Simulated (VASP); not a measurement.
# AlSi11HO24 (a cell with a defect) in VASP: a series of runs

Runs on AlSi11HO24 (a cell with a defect). Level: PBE. Tasks: single point.

Everything below comes from runs of VASP 6.6.1. Logs are shortened: lines on timing, memory, paths and dates and some standing lists are left out, and cuts for length are marked.

### Step 1. The cell of the first run

The cell holds a defect, 37 atoms: a = 7.454 Å, b = 7.454 Å, c = 10.042 Å, α = 70.32°, β = 70.32°, γ = 71.37°.

### Step 2. Single point, PBE

Contents of INCAR:

```
SYSTEM = AlSi11HO24
ALGO = Normal ; EDIFF = 1E-6
ENCUT = 520 ; GGA = PE
GGA_COMPAT = .False. ; ISIF = 2
ISMEAR = -1 ; LASPH = .True.
LCHARG = .True. ; LELF = .True.
LREAL = Auto ; LVHAR = .True.
LWAVE = .False. ; NBANDS = 120
NELM = 120 ; PREC = Accurate
SIGMA = 0.01
```

Contents of KPOINTS:

```
Automatic mesh
0
Gamma
  1 1 1
  0.25 0.25 0.25
```

Contents of POSCAR:

```
AlSi11HO24
1.0
   -2.5104095144      4.3481568267      5.5092742089
    5.0208190287      0.0000000000      5.5092742089
    5.0208190287      8.6963136534      0.0000000000
Si O Al H
11 24 1 1
Direct
    0.4023552521      0.9070947539      0.0445330754
    0.9193186071      0.4177936365      0.2803534150
   -0.0014822153     -0.0123831133      0.2653569476
    0.5068774831      0.4902245877      0.0031133828
    0.1001144608      0.5561432975      0.4506817101
    0.5939099829      0.0598333604      0.2039955892
    0.4051576004      0.9449303591      0.5370513996
    0.9099714685      0.4240843667      0.7793750548
    0.0043377560      0.0000122073      0.7639087539
    0.1070141740      0.5640692833      0.9408460058
    0.5966851604      0.0661932297      0.7130391702
    0.0821912196      0.4647561191      0.3306121149
    0.5598523942      0.9478799921      0.1032349006
    0.0580314981      0.7956813808      0.3923980120
    0.5668472873      0.2926227542      0.1242955555
    0.1801701075      0.0072016238      0.1180711185
    0.7028231798      0.5157497022      0.3593643029
    0.3129187755      0.4673485942      0.4784675865
    0.8156435568      0.9686616061      0.2209699683
    0.4259848216      0.6730823050      0.0767104783
    0.9450420312      0.1804992690      0.3237291185
    0.4333044200      0.0329428861      0.3610864320
    0.9643828226      0.5002885979      0.1012750405
    0.0737553857      0.4776068965      0.8244257387
    0.5586673097      1.0183091655      0.5821289204
    0.0699854791      0.8020893567      0.8862217457
    0.5498538318      0.3154496081      0.6762736541
    0.1815979652      0.0400379014      0.6188783247
    0.6923920956      0.5285076567      0.8630694626
    0.3406126581      0.4688936012      0.9382784754
    0.8224414579      0.9778019957      0.7184520521
    0.4450568878      0.7113226242      0.5842862591
    0.9301101612      0.1870680329      0.8342581011
    0.4428200058      0.0043223329      0.8679979868
    0.9314955059      0.5039809533      0.6048714096
    0.5034074195      0.5179783453      0.5072753263
    0.4802806683      0.3684700395      0.7632332187
```

Potentials or basis: VASP PAW PBE potentials, release 64 (Si, O, Al, H).

Command:

```sh
$ cat potpaw_PBE.64/Si/POTCAR potpaw_PBE.64/O/POTCAR potpaw_PBE.64/Al/POTCAR potpaw_PBE.64/H/POTCAR > POTCAR
$ mpirun -np 1 vasp_std > vasp.out
```

OUTCAR:

```text
SYSTEM = AlSi11HO24
   EDIFF = 1E-6
   ENCUT = 520
   GGA = PE
   ISIF = 2
   ISMEAR = -1
   LASPH = .True.
   LREAL = Auto
   NELM = 120
   PREC = Accurate

 ion  position               nearest neighbor table
   1  0.402  0.907  0.045-  16 1.61  13 1.62  20 1.62  34 1.63   4 3.09   3 3.10   6 3.12  11 3.13

   2  0.919  0.418  0.280-  17 1.59  12 1.63  21 1.64  23 1.64   5 3.07   3 3.12  36 3.20
   3  0.999  0.988  0.265-  21 1.62  14 1.62  19 1.63  16 1.64   1 3.10   2 3.12   5 3.12   6 3.12

   4  0.507  0.490  0.003-  15 1.61  20 1.62  29 1.63  30 1.65   1 3.09  10 3.09   8 3.09
   5  0.100  0.556  0.451-  18 1.59  12 1.63  14 1.64  35 1.65   8 3.07   2 3.07   3 3.12  36 3.15

   6  0.594  0.060  0.204-  19 1.62  22 1.62  15 1.63  13 1.63   7 3.09   1 3.12   3 3.12
   7  0.405  0.945  0.537-  32 1.60  22 1.63  28 1.63  25 1.65   9 3.09   6 3.09  11 3.09  36 3.12

   8  0.910  0.424  0.779-  35 1.62  29 1.63  24 1.63  33 1.64   9 3.06   5 3.07   4 3.09  10 3.10

   9  0.004  0.000  0.764-  28 1.62  26 1.63  33 1.63  31 1.64   8 3.06   7 3.09  11 3.11  10 3.12

  10  0.107  0.564  0.941-  23 1.61  24 1.63  26 1.63  30 1.65   4 3.09   8 3.10   9 3.12
  11  0.597  0.066  0.713-  25 1.60  31 1.61  34 1.61  27 1.71   7 3.09   9 3.11   1 3.13
  12  0.082  0.465  0.331-   2 1.63   5 1.63
  13  0.560  0.948  0.103-   1 1.62   6 1.63
  14  0.058  0.796  0.392-   3 1.62   5 1.64
  15  0.567  0.293  0.124-   4 1.61   6 1.63
  16  0.180  0.007  0.118-   1 1.61   3 1.64
  17  0.703  0.516  0.359-   2 1.59  36 1.71
  18  0.313  0.467  0.478-   5 1.59  36 1.71
  19  0.816  0.969  0.221-   6 1.62   3 1.63
  20  0.426  0.673  0.077-   4 1.62   1 1.62
  21  0.945  0.180  0.324-   3 1.62   2 1.64
  22  0.433  0.033  0.361-   6 1.62   7 1.63
  23  0.964  0.500  0.101-  10 1.61   2 1.64
  24  0.074  0.478  0.824-  10 1.63   8 1.63
  25  0.559  0.018  0.582-  11 1.60   7 1.65
  26  0.070  0.802  0.886-   9 1.63  10 1.63
  27  0.550  0.315  0.676-  37 0.99  11 1.71  36 1.90
  28  0.182  0.040  0.619-   9 1.62   7 1.63
  29  0.692  0.529  0.863-   4 1.63   8 1.63
  30  0.341  0.469  0.938-   4 1.65  10 1.65
  31  0.822  0.978  0.718-  11 1.61   9 1.64
  32  0.445  0.711  0.584-   7 1.60  36 1.73
  33  0.930  0.187  0.834-   9 1.63   8 1.64
  34  0.443  0.004  0.868-  11 1.61   1 1.63
  35  0.931  0.504  0.605-   8 1.62   5 1.65
  36  0.503  0.518  0.507-  17 1.71  18 1.71  32 1.73  27 1.90   7 3.12   5 3.15   2 3.20
  37  0.480  0.368  0.763-  27 0.99

  LATTYP: Found a base centered monoclinic cell.
 ALAT       =    12.1085520585
 B/A-ratio  =     0.7181959999
 C/A-ratio  =     0.8293013078
 COS(beta)  =    -0.4146506539

  Lattice vectors:

 A1 = (   2.5104095144,  -4.3481568267,  -5.5092742089)
 A2 = (  -5.0208190287,   0.0000000000,  -5.5092742089)
 A3 = (   5.0208190287,   8.6963136534,   0.0000000000)

Analysis of symmetry for initial positions (statically):
=====================================================================
 Subroutine PRICEL returns:
 Original cell was already a primitive cell.

 Routine SETGRP: Setting up the symmetry group for a
 base centered monoclinic supercell.

 Subroutine GETGRP returns: Found  1 space group operations
 (whereof  1 operations were pure point group operations)
 out of a pool of  4 trial point group operations.

The static configuration has the point symmetry C_1 .

Analysis of symmetry for dynamics (positions and initial velocities):
=====================================================================
 Subroutine PRICEL returns:
 Original cell was already a primitive cell.

 Routine SETGRP: Setting up the symmetry group for a
 base centered monoclinic supercell.

 Subroutine GETGRP returns: Found  1 space group operations
 (whereof  1 operations were pure point group operations)
 out of a pool of  4 trial point group operations.

The dynamic configuration has the point symmetry C_1 .

 Subroutine INISYM returns: Found  1 space group operations
 (whereof  1 operations are pure point group operations),
 and found     1 'primitive' translations

----------------------------------------------------------------------------------------

                                     Primitive cell

  volume of cell :     481.0987

  direct lattice vectors                    reciprocal lattice vectors
    -2.510409514  4.348156827  5.509274209    -0.099585346  0.057495626  0.090756056
     5.020819029  0.000000000  5.509274209     0.099585346 -0.057495626  0.090756056
     5.020819029  8.696313653  0.000000000     0.049792673  0.086243439 -0.045378028

  length of vectors
     7.453906763  7.453906763 10.041638057     0.146491126  0.146491126  0.109436770

  position of ions in fractional coordinates (direct lattice)
     0.402355252  0.907094754  0.044533075
     0.919318607  0.417793637  0.280353415
     0.998517785  0.987616887  0.265356948
     0.506877483  0.490224588  0.003113383
     0.100114461  0.556143298  0.450681710
     0.593909983  0.059833360  0.203995589
[... 29 lines left out ...]
     0.503407420  0.517978345  0.507275326
     0.480280668  0.368470039  0.763233219

  ion indices of the primitive-cell ions
   primitive index   ion index
                 1           1
                 2           2
                 3           3
                 4           4
                 5           5
                 6           6
[... 29 lines left out ...]
                36          36
                37          37

----------------------------------------------------------------------------------------

 KPOINTS: Automatic mesh

Automatic generation of k-mesh.
 Grid dimensions read from file:
 generate k-points for:    1    1    1

 Generating k-lattice:

  Cartesian coordinates                     Fractional coordinates (reciprocal lattice)
    -0.099585346  0.057495626  0.090756056     1.000000000  0.000000000  0.000000000
     0.099585346 -0.057495626  0.090756056     0.000000000  1.000000000 -0.000000000
     0.049792673  0.086243439 -0.045378028     0.000000000  0.000000000  1.000000000

  Length of vectors
     0.146491126  0.146491126  0.109436770

  Shift w.r.t. Gamma in fractional coordinates (k-lattice)
     0.250000000  0.250000000  0.250000000

 Subroutine IBZKPT returns following result:
 ===========================================

 Found      1 irreducible k-points:

 Following reciprocal coordinates:
            Coordinates               Weight
  0.250000  0.250000  0.250000      2.000000
   k-points           NKPTS =      1   k-points in BZ     NKDIM =      1   number of bands    NBANDS=    120
   number of dos      NEDOS =    301   number of ions     NIONS =     37
   total plane-waves  NPLWV = 250880
   dimension x,y,z NGX =    56 NGY =   56 NGZ =   80
   dimension x,y,z NGXF=   112 NGYF=  112 NGZF=  160
   ions per type =              11  24   1   1
   NGX,Y,Z   is equivalent  to a cutoff of  12.49, 12.49, 13.24 a.u.
   NGXF,Y,Z  is equivalent  to a cutoff of  24.98, 24.98, 26.49 a.u.
 SYSTEM =  AlSi11HO24
   PREC   = accura    normal or accurate (medium, high low for compatibility)
   ISTART =      0    job   : 0-new  1-cont  2-samecut
   ICHARG =      2    charge: 1-file 2-atom 10-const
   ISPIN  =      1    spin polarized calculation?
   LNONCOLLINEAR =      F non collinear calculations
   LSORBIT =      F    spin-orbit coupling
   LASPH  =      T    aspherical Exc in radial PAW
   ENCUT  =  520.0 eV  38.22 Ry    6.18 a.u.  13.86 13.86 18.67*2*pi/ulx,y,z
   NELM   =    120;   NELMIN=  2; NELMDL= -5     # of ELM steps
   EDIFF  = 0.1E-05   stopping-criterion for ELM
   LREAL  =      T    real-space projection
   EDIFFG = 0.1E-04   stopping-criterion for IOM
   NSW    =      0    number of steps for IOM
   IBRION =     -1    ionic relax: 0-MD 1-quasi-New 2-CG
   NFREE  =      0    steps in history (QN), initial steepest desc. (CG)
   ISIF   =      2    stress and relaxation
   ISYM   =      2    0-nonsym 1-usesym 2-fastsym
   POTIM  = 0.5000    time-step for ionic-motion
   TEBEG  =    0.0;   TEEND  =   0.0 temperature during run
   PSTRESS=    0.0 pullay stress
   NELECT =     192.0000    total number of electrons
   NUPDOWN=      -1.0000    fix difference up-down
   EMIN   =  10.00;   EMAX   =-10.00  energy-range for DOS
   EFERMI =   0.00;   METHOD = LEGACY
   ISMEAR =    -1;   SIGMA  =   0.01  broadening in eV -4-tet -1-fermi 0-gaus
   EFERMI_NEDOS =   21; number of points for ismear=-14 and -15
   IALGO  =     38    algorithm
   IMIX   =      4    mixing-type and parameters
     AMIX     =   0.40;   BMIX     =  1.00
     AMIX_MAG =   1.60;   BMIX_MAG =  1.00
  volume/ion in A,a.u.               =      13.00        87.75
  Fermi-wavevector in a.u.,A,eV,Ry     =   1.205306  2.277697 19.766023  1.452762
  Thomas-Fermi vector in A             =   2.341006
   LORBIT       =      0    0 simple, 1 ext, 2 COOP (PROOUT), +10 PAW based schemes
   GGA     = PE    functional components
   LHFCALC =     F    Hartree Fock is set to
   AEXX    =    0.0000 exact exchange contribution
   IVDW    =     0    specifies the selected vdW correction
   LEPSILON=     F    determine dielectric tensor
   LRPA    =     F    only Hartree local field effects (RPA)
 non-spin polarized calculation
  energy-cutoff  :      520.00
  volume of cell :      481.10
 maximum number of plane-waves:     12934
 NGX is ok and might be reduce to    56

 number of electron     192.0000005 magnetization

 Free energy of the ion-electron system (eV)
  ---------------------------------------------------
  ext. energy  EPLUGINS =         0.00000000
  ---------------------------------------------------
  free energy    TOTEN  =      -286.37783407 eV

  energy without entropy =     -286.37783407  energy(sigma->0) =     -286.37783407

 E-fermi :   1.3527     XC(G=0):  -8.9370

 val. band max:        1.0643992169   @ k =   0.2500   0.2500   0.2500
 cond. band min:       6.7004729903   @ k =   0.2500   0.2500   0.2500
 fundamental gap:      5.6360737735
 Fermi energy:         1.3527454070

 k-point     1 :       0.2500    0.2500    0.2500
  band No.  band energies     occupation
      1     -19.0178      2.00000
      2     -18.4692      2.00000
      3     -18.1808      2.00000
      4     -17.9967      2.00000
      5     -17.8844      2.00000
      6     -17.8317      2.00000
[... 100 lines left out ...]
    107       9.8980      0.00000
    108      10.0057      0.00000
 [bands above 108 left out]

------------------------ aborting loop because EDIFF is reached ----------------------------------------

  FORCE on cell =-STRESS in cart. coord.  units (eV):
  Direction    XX          YY          ZZ          XY          YZ          ZX
  --------------------------------------------------------------------------------------
  -------------------------------------------------------------------------------------
  Total        3.0703568      2.6024397      2.9620992     -1.5777065      0.8643888     -0.6730479
  in kB       10.2250462      8.6667668      9.8645218     -5.2541522      2.8786283     -2.2414158
  external PRESSURE =       9.5854449 kB  Pullay stress =       0.0000000 kB

 VOLUME and BASIS-vectors are now :
 -----------------------------------------------------------------------------
  energy-cutoff  :      520.00
  volume of cell :      481.10
      direct lattice vectors                 reciprocal lattice vectors
    -2.510409514  4.348156827  5.509274209    -0.099585346  0.057495626  0.090756056
     5.020819029  0.000000000  5.509274209     0.099585346 -0.057495626  0.090756056
     5.020819029  8.696313653  0.000000000     0.049792673  0.086243439 -0.045378028

 POSITION                                       TOTAL-FORCE (eV/Angst)
 -----------------------------------------------------------------------------------
      3.76787      2.13678      7.21412        -0.008423     -0.019418     -0.000759
      1.19740      6.43538      7.36652        -0.028785     -0.017569      0.005138
      3.78427      6.64934     10.94216         0.008129      0.000216     -0.001472
      1.20449      2.23106      5.49331         0.016096      0.022912      0.006394
      4.80376      4.35458      3.61550         0.009955     -0.016518     -0.011446
     -0.16632      4.35642      3.60165        -0.009919     -0.007854      0.004123
[... 29 lines left out ...]
      3.88385      6.60032      5.62709        -0.021465      0.022414     -0.009077
      4.47638      8.72565      4.67600         0.051592      0.040203     -0.003343
 -----------------------------------------------------------------------------------
    total drift:                                0.017214      0.023276     -0.007832

  FREE ENERGIE OF THE ION-ELECTRON SYSTEM (eV)
  ---------------------------------------------------
  free  energy   TOTEN  =      -286.3778340687 eV

  energy  without entropy=     -286.3778340687  energy(sigma->0) =     -286.37783407
```

It took 3.4 min on 1 thread of Intel Xeon (Emerald Rapids), shared host; peak memory 0.54 GiB.

What came out:

```yaml
Free_energy: -286.3778 eV
Pressure: 1.0 GPa
Largest_force: 0.065 eV/Å
Band_gap_on_the_k_mesh: 5.64 eV
```

Forces in eV/Å, atoms in the order of the input:
```
Si  -0.008 -0.019 -0.001
Si  -0.029 -0.018  0.005
Si   0.008  0.000 -0.001
Si   0.016  0.023  0.006
Si   0.010 -0.017 -0.011
Si  -0.010 -0.008  0.004
Si   0.039 -0.026  0.041
Si   0.013 -0.002  0.007
Si   0.000  0.001 -0.017
Si  -0.003 -0.008  0.000
Si  -0.006 -0.030  0.032
O    0.009 -0.005 -0.002
O    0.008 -0.001  0.005
O   -0.020  0.000 -0.013
O   -0.011 -0.010 -0.013
O    0.008  0.014 -0.008
O    0.044  0.008 -0.028
O   -0.011  0.042  0.035
O    0.013  0.006  0.008
O    0.000 -0.014  0.007
O    0.004 -0.014  0.012
O   -0.010  0.014 -0.002
O    0.000  0.022 -0.004
O    0.006 -0.002 -0.005
O    0.003 -0.016 -0.023
O   -0.007 -0.003 -0.004
O   -0.036 -0.049 -0.010
O   -0.005  0.014  0.004
O   -0.006  0.007 -0.006
O   -0.004 -0.008  0.002
O    0.003  0.017  0.012
O   -0.048  0.013 -0.039
O    0.004 -0.007  0.004
O    0.005  0.018  0.002
O   -0.010 -0.004  0.014
Al  -0.021  0.022 -0.009
H    0.052  0.040 -0.003
```

Stress tensor (GPa, compression positive):
```
 1.02 -0.53 -0.22
-0.53  0.87  0.29
-0.22  0.29  0.99
```

Levels at points of the mesh, in eV from the valence-band top:
| k point | band 93 | band 94 | band 95 | band 96 | band 97 | band 98 | band 99 | band 100 |
| --- | --- | --- | --- | --- | --- | --- | --- | --- |
| (0.25, 0.25, 0.25) | -0.51 | -0.33 | -0.25 | 0.00 | 5.64 | 7.38 | 7.80 | 7.90 |

Caveat: the k points lie up to 0.92 Å⁻¹ apart.

(Continued in part 2 of 2.)
